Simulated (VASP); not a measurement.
Here is a VASP 6.6.1 calculation.

INCAR

```
SYSTEM = LuGaN2
PREC = Accurate
ENCUT = 520
EDIFF = 1E-7
ISMEAR = -1
SIGMA = 0.112
LREAL = .FALSE.
LASPH = .TRUE.
NELM = 80
ALGO = Normal
ISIF = 2
LWAVE = .FALSE.
LCHARG = .TRUE.
GGA = PS
LELF = .TRUE.
LVHAR = .TRUE.
NBANDS = 32
```

Contents of KPOINTS:

```
regular mesh
0
G
  6 6 6
  0 0 0
```

The input POSCAR:

```
LuGaN2
1.0
    1.6090532517      0.9289873280      5.0670006812
   -1.6090532517      0.9289873280      5.0670006812
    0.0000000000     -1.8579746560      5.0670006812
Ga Lu N
1 1 2
Direct
    1.0227183560      0.0173824553     -0.0237788639
    0.4503578776      0.5322103582      0.5099592919
    0.2258950193      0.2800504674      0.2942219605
    0.7413545995      0.7335425523      0.7766030389
```

Potentials or basis: VASP PAW PBE potentials, release 64 (Ga_d, Lu, N).

The run is started by

```sh
$ cat potpaw_PBE.64/Ga_d/POTCAR potpaw_PBE.64/Lu/POTCAR potpaw_PBE.64/N/POTCAR > POTCAR
$ mpirun -np 1 vasp_std > vasp.out
```

(1) Estimate the largest force.

(2) Predict the pressure.

(3) Predict the band gap on the k mesh.

Answers

(1) 2.256 eV/Å.

(2) 1.6 GPa.

(3) 1.31 eV, indirect (least direct gap 1.75 eV).

Caveat: the PAW data sets were made with another functional, which shifts forces and pressure a little; spin-orbit coupling is left out, which moves the levels of the heavy elements.

Run time: the PBEsol single point behind this (4 atoms in its input) took 12 min on one MPI rank of AMD EPYC 7R13. The host was shared with other jobs.
